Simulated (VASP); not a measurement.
Write the native input for VASP 6.6.1 that does the following.

| Property | Result |
| --- | --- |
| Task | single point |
| Functional | revPBE |
| Dispersion | D3(BJ) |
| Potentials or basis | VASP PAW PBE potentials, release 64 (As) |
| Cutoff | 400 eV |
| k mesh | 12 × 12 × 1 |
| Occupations | gaussian, width 0.04 eV |
| Spin | no spin polarisation |
| Dipole correction | yes |
| Further INCAR settings | ALGO = Normal; EDIFF = 1e-06; NBANDS = 12; NELMDL = -8 |

The structure of As lies in POSCAR:

```
As
1.0
    3.5998290727      0.0000000000      0.0000000000
   -1.7999145364      3.1175434262      0.0000000000
    0.0000000000      0.0000000000     22.5000000000
As
2
Direct
    0.3333333333      0.6666666667      0.5887714520
    0.0000000000      0.0000000000      0.6501013586
```

One way to write it, as run:

INCAR

```
ALGO     = Normal         # electronic algorithm
DIPOL    = 0.5 0.5 0.619
EDIFF    = 1E-6           # SCF threshold, eV
ENCUT    = 400            # plane-wave cutoff, eV
GGA      = RE             # functional
GGA_COMPAT= F            
IDIPOL   = 3            
ISIF     = 2              # what is computed and relaxed
ISMEAR   = 0              # smearing method
IVDW     = 12             # dispersion correction
LASPH    = T              # aspherical terms in the spheres
LCHARG   = F              # write CHGCAR
LDIPOL   = T            
LREAL    = F              # projectors in reciprocal space
LWAVE    = F              # write WAVECAR
NBANDS   = 12             # bands
NELM     = 120            # most SCF steps
NELMDL   = -8           
PREC     = Accurate       # precision mode
SIGMA    = 0.04           # smearing width, eV
```

KPOINTS

```
k-points
0
Gamma
  12 12 1
```

Potentials or basis: VASP PAW PBE potentials, release 64 (As).

Launch:

```sh
$ cat potpaw_PBE.64/As/POTCAR > POTCAR
$ mpirun -np 1 vasp_std > vasp.out
```

Results of the run:

```yaml
Largest_force: 0.277 eV/Å
Band_gap_on_the_k_mesh: 1.72 eV (least direct gap 2.04 eV)
Dispersion_energy_per_atom: -0.425 eV
```

Caveat: the PAW data sets were made with another functional, which shifts forces and pressure a little.

Run time: 77 s on 1 thread of Intel(R) Xeon(R) Processor (Emerald Rapids), with other jobs on the host, peak memory 0.28 GiB.
